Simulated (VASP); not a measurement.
## MgSe: single point with PBE+D3(BJ)

The system is MgSe, a slab with vacuum.

```
Mg Se
1.0
     4.08300    0.00000    0.00000
    -2.04150    3.53598    0.00000
     0.00000    0.00000   28.00000
Mg Se
1 1
Cartesian
  0.0000 2.3573 14.1430
  2.0415 1.1787 13.8570
```

```
Program             : VASP 6.6.1
Task                : single point
Functional          : PBE
Dispersion          : D3(BJ)
Potentials or basis : VASP PAW PBE potentials, release 64 (Mg, Se)
Cutoff              : 520 eV
k mesh              : 6 × 6 × 1
Occupations         : gaussian, width 0.02 eV
Spin                : no spin polarisation
```

```
Largest force              : 0.082 eV/Å
Band gap on the k mesh     : 3.26 eV (least direct gap 3.52 eV)
Dispersion energy per atom : -0.136 eV
```

Forces on the atoms (eV/Å):
```
Mg   0.000  0.000  0.082
Se   0.000  0.000 -0.082
```

Levels at points of the mesh, in eV from the valence-band top:
```csv
k point,band 2,band 3,band 4,band 5,band 6,band 7
"(0.00, 0.00, 0.00)",-1.08,-0.26,-0.26,3.26,4.98,5.47
"(0.50, 0.00, 0.00)",-3.02,-0.85,-0.14,4.56,4.77,7.31
```

Run time: 2.3 min on 1 thread of Intel Xeon 8259CL (shared host), peak memory 0.42 GiB.
